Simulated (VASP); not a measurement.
Wanted: the native input for a VASP 6.6.1 run.

* Task: single point
* Functional: LDA
* Potentials or basis: VASP PAW LDA potentials, release 64 (Ni_sv_GW, O)
* Cutoff: 700 eV
* k mesh: 8 × 8 × 8
* Occupations: gaussian, width 0.05 eV
* Spin: collinear spin, zero start
* Starting moments: [0.0, 0.0, 0.0, 0.0] μB
* Fixed moment: 0 μB
* Hubbard terms: Ni d U = 5.0 eV, J = 0.9 eV
* Dipole correction: no
* LDAUTYPE: 1
* Hund's J: 0.9
* Further INCAR settings: ALGO = Normal; EDIFF = 1e-06; NBANDS = 36

The structure of NiO lies in POSCAR:

```
NiO
1.0
    0.0000000000      2.0913095100      2.0913095100
    2.0913095100      0.0000000000      2.0913095100
    4.1826190200      4.1826190200      0.0000000000
Ni O
2 2
Direct
    0.0000000000      0.0000000000      0.0000000000
    0.0000000000      0.0000000000      0.5000000000
    0.5000000000      0.5000000000      0.2500000000
    0.5000000000      0.5000000000      0.7500000000
```

These files were run (other wordings do the same):

INCAR

```
  ALGO = Normal
  EDIFF = 1E-6
  ENCUT = 700
  GGA_COMPAT = F
  ISIF = 2
  ISMEAR = 0
  ISPIN = 2
  LASPH = T
  LCHARG = F
  LDAU = T
  LDAUJ = 0.9 0
  LDAUL = 2 -1
  LDAUPRINT = 1
  LDAUTYPE = 1
  LDAUU = 5 0
  LMAXMIX = 4
  LORBIT = 11
  LREAL = F
  LWAVE = F
  MAGMOM = 0 0 0 0
  NBANDS = 36
  NELM = 200
  NUPDOWN = 0.0
  PREC = Accurate
  SIGMA = 0.05
```

KPOINTS

```
k-points
0
Gamma
  8 8 8
```

Potentials or basis: VASP PAW LDA potentials, release 64 (Ni_sv_GW, O).

Command:

```bash
$ cat potpaw_LDA.64/Ni_sv_GW/POTCAR potpaw_LDA.64/O/POTCAR > POTCAR
$ mpirun -np 1 vasp_std > vasp.out
```

Results of the run:

```yaml
Pressure: -22.1 GPa
Net_moment: 0.00 μB per cell
Valence_electrons_inside_the_program's_atomic_spheres: Ni 16.26; O 4.90
```

Caveat: the cell stands under tension; the total moment is fixed, so each spin has its own Fermi level.

Wall time 5.9 min on 1 thread of Intel(R) Xeon(R) Platinum 8259CL CPU @ 2.50GHz (Skylake/Cascade Lake), with other jobs on the host, peak memory 0.33 GiB.
